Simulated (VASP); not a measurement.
A run of VASP 6.6.1 is set up as follows.

Contents of INCAR:

```
ALGO = Normal
EDIFF = 1E-7
ENCUT = 520
GGA = PS
ISIF = 2
ISMEAR = 0
ISPIN = 2
LASPH = T
LCHARG = F
LMAXMIX = 6
LORBIT = 11
LREAL = F
LWAVE = F
MAGMOM = 7.32 0
NBANDS = 22
NELM = 150
PREC = Accurate
SIGMA = 0.05
```

The input KPOINTS:

```
k-points
0
Gamma
  10 10 10
```

POSCAR

```
CmSi
1.0
    0.0000000000      2.8939237604      2.8939237604
    2.8939237604      0.0000000000      2.8939237604
    2.8939237604      2.8939237604      0.0000000000
Cm Si
1 1
Direct
    0.5000000000      0.5000000000      0.5000000000
    0.0000000000      0.0000000000      0.0000000000
```

Potentials or basis: VASP PAW PBE potentials, release 64 (Cm, Si).

Launch:

```sh
$ cat potpaw_PBE.64/Cm/POTCAR potpaw_PBE.64/Si/POTCAR > POTCAR
$ mpirun -np 1 vasp_std > vasp.out
```

What does it give for the site moments?

Cm +6.66; Si -0.08 μB.

Estimate the pressure.

-0.9 GPa.

Caveat: the magnetic or orbital state may not be the lowest; the PAW data sets were made with another functional, which shifts forces and pressure a little.

The PBEsol single point behind this (2 atoms in its input) needed 1.7 min of wall time on one MPI rank of Intel Xeon 6975P-C (Granite Rapids). The host was shared, so the time is rough.
